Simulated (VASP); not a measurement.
# MoRu5: single point with PBE

The system is MoRu5.

```
Mo Ru
1.0
     2.83128    0.00000    0.00000
    -1.41564    2.45196    0.00000
     0.00000    0.00000   13.41214
Mo Ru
1 5
Direct
  0.00000 0.00000 0.50000
  0.33333 0.66667 0.00000
  0.33333 0.66667 0.32837
  0.33333 0.66667 0.67163
  0.00000 0.00000 0.83726
  0.00000 0.00000 0.16274
```

```yaml
Program: VASP 6.6.1
Task: single point
Functional: PBE
Potentials_or_basis: VASP PAW PBE potentials, release 64 (Mo_sv, Ru_pv)
Cutoff: 520 eV
k_mesh: 18 × 18 × 4
Occupations: gaussian, width 0.1 eV
Spin: no spin polarisation
Dipole_correction: no
Further_INCAR_settings: ALGO = Fast; EDIFF = 1e-06; NBANDS = 51
```

* Pressure: -22.6 GPa
* Largest force: 0.005 eV/Å
* Band gap on the k mesh: zero (bands 42 and 43 overlap by 2.10 eV)

Forces in eV/Å, atoms in the order of the input:
```
Mo   0.000  0.000  0.000
Ru   0.000  0.000  0.000
Ru   0.000  0.000 -0.004
Ru   0.000  0.000  0.004
Ru   0.000  0.000  0.005
Ru   0.000  0.000 -0.005
```

Levels at points of the mesh, in eV from the Fermi level:
| k point | band 37 | band 38 | band 39 | band 40 | band 41 | band 42 | band 43 | band 44 | band 45 | band 46 |
| --- | --- | --- | --- | --- | --- | --- | --- | --- | --- | --- |
| (0.00, 0.00, 0.00) | -1.69 | -1.67 | -1.17 | -1.03 | -1.03 | -0.90 | -0.80 | -0.80 | 0.06 | 0.06 |
| (0.50, 0.00, 0.00) | -0.74 | -0.33 | 0.24 | 0.73 | 1.11 | 1.30 | 1.36 | 1.50 | 1.51 | 1.67 |
| (0.00, 0.00, 0.50) | -1.67 | -1.67 | -1.52 | -1.02 | -1.02 | -0.58 | -0.58 | -0.42 | -0.42 | 0.41 |
| (0.50, 0.00, 0.50) | -0.34 | 0.05 | 0.16 | 0.55 | 0.87 | 1.07 | 1.12 | 1.34 | 1.36 | 1.50 |

Wall time 6.3 min on 1 thread of Intel(R) Xeon(R) 6975P-C (Granite Rapids) (shared host), peak memory 0.51 GiB.

Caveat: the cell stands under tension.
